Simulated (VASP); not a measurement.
# La2Os (P-3m1) in VASP: notebook, part 2 of 2

VASP 6.6.1. Earlier steps stand in the parts before.

### Step 3. Single point, PBE

File INCAR:

```
PREC     = Accurate       # precision mode
ENCUT    = 520            # plane-wave cutoff, eV
EDIFF    = 1E-6           # SCF threshold, eV
ISMEAR   = 0              # smearing method
SIGMA    = 0.1            # smearing width, eV
LREAL    = False          # projectors in reciprocal space
LASPH    = True           # aspherical terms in the spheres
NELM     = 60             # most SCF steps
ALGO     = Fast           # electronic algorithm
ISIF     = 2              # what is computed and relaxed
LWAVE    = False          # write WAVECAR
LCHARG   = True           # write CHGCAR
GGA      = PE             # functional
LELF     = True           # ELF
LVHAR    = True         
NBANDS   = 22             # bands
```

File KPOINTS:

```
regular mesh
0
Gamma
  12 12 8
```

File POSCAR:

```
La2Os
1.0
    4.2560972022      0.0000000000      0.0000000000
   -2.1280486011      3.6858882981      0.0000000000
    0.0000000000      0.0000000000      6.5150012000
La Os
2 1
Direct
    0.3333333333      0.6666666667      0.2240890000
    0.6666666667      0.3333333333      0.7759110000
    0.0000000000      0.0000000000      0.0000000000
```

Potentials or basis: VASP PAW PBE potentials, release 64 (La, Os).

The run is started by

```sh
cat potpaw_PBE.64/La/POTCAR potpaw_PBE.64/Os/POTCAR > POTCAR
mpirun -np 1 vasp_std > vasp.out
```

OUTCAR:

```text
PREC = Accurate
   ENCUT = 520
   EDIFF = 1E-6
   ISMEAR = 0
   LREAL = False
   LASPH = True
   NELM = 60
   ISIF = 2
   GGA = PE

 ion  position               nearest neighbor table
   1  0.333  0.667  0.224-   3 2.86   3 2.86   3 2.86
   2  0.667  0.333  0.776-   3 2.86   3 2.86   3 2.86
   3  0.000  0.000  0.000-   1 2.86   2 2.86   2 2.86   1 2.86   2 2.86   1 2.86

  LATTYP: Found a hexagonal cell.
 ALAT       =     4.2560972022
 C/A-ratio  =     1.5307453967

  Lattice vectors:
[... 792 lines left out ...]

  FORCE on cell =-STRESS in cart. coord.  units (eV):
  Direction    XX          YY          ZZ          XY          YZ          ZX
  --------------------------------------------------------------------------------------
  -------------------------------------------------------------------------------------
  Total        0.0704505      0.0704505      0.0545757      0.0000000      0.0000000      0.0000000
  in kB        1.1044004      1.1044004      0.8555422      0.0000000      0.0000000      0.0000000
  external PRESSURE =       1.0214477 kB  Pullay stress =       0.0000000 kB

 VOLUME and BASIS-vectors are now :
 -----------------------------------------------------------------------------
  energy-cutoff  :      520.00
  volume of cell :      102.20
      direct lattice vectors                 reciprocal lattice vectors
     4.256097202  0.000000000  0.000000000     0.234957040  0.135652510  0.000000000
    -2.128048601  3.685888298  0.000000000     0.000000000  0.271305020  0.000000000
     0.000000000  0.000000000  6.515001200     0.000000000  0.000000000  0.153491913

 POSITION                                       TOTAL-FORCE (eV/Angst)
 -----------------------------------------------------------------------------------
     -0.00000      2.45726      1.45994         0.000000      0.000000      0.016810
      2.12805      1.22863      5.05506        -0.000000     -0.000000     -0.016810
      0.00000      0.00000      0.00000         0.000000      0.000000     -0.000000
 -----------------------------------------------------------------------------------
    total drift:                                0.000000     -0.000000      0.000000

  FREE ENERGIE OF THE ION-ELECTRON SYSTEM (eV)
  ---------------------------------------------------
  free  energy   TOTEN  =       -21.2648694224 eV

  energy  without entropy=      -21.2584252625  energy(sigma->0) =      -21.26164734
```

stdout:

```text
POSCAR found type information on POSCAR LaOs
 POSCAR found :  2 types and       3 ions
 scaLAPACK will be used
 LDA part: xc-table for (Slater+PW92), standard interpolation
 POSCAR, INCAR and KPOINTS ok, starting setup
 FFT: planning ... GRIDC
 FFT: planning ... GRID_SOFT
 FFT: planning ... GRID
 WAVECAR not read
 entering main loop
WARNING in EDDRMM: call to ZHEGV failed, returncode =   6  3      9
WARNING in EDDRMM: call to ZHEGV failed, returncode =   6  3     10
WARNING in EDDRMM: call to ZHEGV failed, returncode =   8  4     10
WARNING in EDDRMM: call to ZHEGV failed, returncode =   6  3      9
WARNING in EDDRMM: call to ZHEGV failed, returncode =   8  4      9
WARNING in EDDRMM: call to ZHEGV failed, returncode =   8  4     12
WARNING in EDDRMM: call to ZHEGV failed, returncode =   8  4      9
WARNING in EDDRMM: call to ZHEGV failed, returncode =   8  4     13
WARNING in EDDRMM: call to ZHEGV failed, returncode =   8  4     11
WARNING in EDDRMM: call to ZHEGV failed, returncode =   6  3     12
WARNING in EDDRMM: call to ZHEGV failed, returncode =   8  4     17
WARNING in EDDRMM: call to ZHEGV failed, returncode =   8  4     16
WARNING in EDDRMM: call to ZHEGV failed, returncode =   8  4     12
WARNING in EDDRMM: call to ZHEGV failed, returncode =   8  4     18
WARNING in EDDRMM: call to ZHEGV failed, returncode =   8  4     13
WARNING in EDDRMM: call to ZHEGV failed, returncode =   8  4      2
WARNING in EDDRMM: call to ZHEGV failed, returncode =   8  4      9
WARNING in EDDRMM: call to ZHEGV failed, returncode =   6  3     10
WARNING in EDDRMM: call to ZHEGV failed, returncode =   6  3     13
```

Run time: 21 min. Hardware: 1 thread of Intel Xeon Platinum 8375C at 2.90GHz (Ice Lake), shared host; peak memory 0.49 GiB.

Results:

```
Free energy            : -21.2649 eV
Pressure               : 0.1 GPa
Largest force          : 0.017 eV/Å
Band gap on the k mesh : zero (bands 15 and 16 overlap by 1.23 eV)
```

Forces on the atoms (eV/Å):
```
La   0.000  0.000  0.017
La   0.000  0.000 -0.017
Os   0.000  0.000  0.000
```

Caveat: spin-orbit coupling is left out, which moves the levels of the heavy elements.

### Step 4. Single point, PBE, collinear spin

File INCAR:

```
SYSTEM = La2Os
PREC = Accurate
ENCUT = 520
EDIFF = 1E-7
ISMEAR = 0
SIGMA = 0.1
LREAL = .False.
LASPH = .True.
NELM = 150
ALGO = Normal
ISIF = 2
LWAVE = .False.
LCHARG = .True.
ISPIN = 2
MAGMOM = 0 0 1
LORBIT = 11
LMAXMIX = 6
GGA = PE
LELF = .True.
LVHAR = .True.
NBANDS = 26
```

File KPOINTS:

```
regular mesh
0
Gamma
  6 6 4
  0 0 0
```

File POSCAR:

```
La2Os
1.0
    4.2560972000      0.0000000000      0.0000000000
   -2.1280486000      3.6858883000      0.0000000000
    0.0000000000      0.0000000000      6.5150012000
La Os
2 1
Direct
    0.3333333000      0.6666667000      0.2240890000
    0.6666667000      0.3333333000      0.7759110000
    0.0000000000      0.0000000000      0.0000000000
```

The run is started by

```sh
cat potpaw_PBE.64/La/POTCAR potpaw_PBE.64/Os/POTCAR > POTCAR
mpirun -np 1 vasp_std > vasp.out
```

It took 4.3 min on 1 thread of Intel Xeon Platinum 8375C at 2.90GHz (Ice Lake), shared host; peak memory 0.32 GiB.

Results (log left out):

```yaml
Free_energy: -21.2537 eV
Pressure: 0.2 GPa
Largest_force: 0.010 eV/Å
Band_gap_on_the_k_mesh: zero (filled and empty bands overlap)
Net_moment: 0.00 μB per cell
Valence_electrons_inside_the_program's_atomic_spheres: La 8.70; Os 7.36
```

Forces on the atoms (eV/Å):
```
La   0.000  0.000  0.010
La   0.000  0.000 -0.010
Os   0.000  0.000  0.000
```

Stress tensor (GPa, compression positive):
```
0.28 0.00 0.00
0.00 0.28 0.00
0.00 0.00 0.13
```

Levels at points of the mesh, in eV from the Fermi level:
Spin up:
```tsv
k point	band 13	band 14	band 15	band 16	band 17	band 18
(0.00, 0.00, 0.00)	-1.76	-1.72	-1.35	0.75	1.08	1.08
(0.50, 0.00, 0.00)	-1.00	-0.94	-0.85	0.86	0.93	1.35
(0.00, 0.00, 0.50)	-1.71	-1.64	-1.64	0.32	0.97	0.97
(0.50, 0.00, 0.50)	-1.08	-0.94	-0.85	0.43	1.21	1.48
```
Spin down:
```
           k point  band 13  band 14  band 15  band 16  band 17  band 18
(0.00, 0.00, 0.00)    -1.76    -1.72    -1.35     0.75     1.08     1.08
(0.50, 0.00, 0.00)    -1.00    -0.94    -0.85     0.86     0.93     1.35
(0.00, 0.00, 0.50)    -1.71    -1.64    -1.64     0.32     0.97     0.97
(0.50, 0.00, 0.50)    -1.08    -0.94    -0.85     0.43     1.21     1.48
```

Caveat: spin-orbit coupling is left out, which moves the levels of the heavy elements.

### Step 5. Overview

```csv
spin,k mesh,gap on the mesh (eV),pressure (GPa),largest force (eV/Å)
off,6 × 6 × 4,none,0.2,0.01
off,12 × 12 × 8,none,0.1,0.02
collinear,6 × 6 × 4,none,0.2,0.01
```

Alike in all rows: task single point; level PBE; potentials or basis VASP PAW PBE potentials, release 64 (La, Os); cell as given; cutoff (eV) 520; smearing gaussian 0.1 eV.

Caveats: spin-orbit coupling is left out, which moves the levels of the heavy elements.

Total energies depend on the potentials used, so only differences within one code and one set of settings carry meaning.
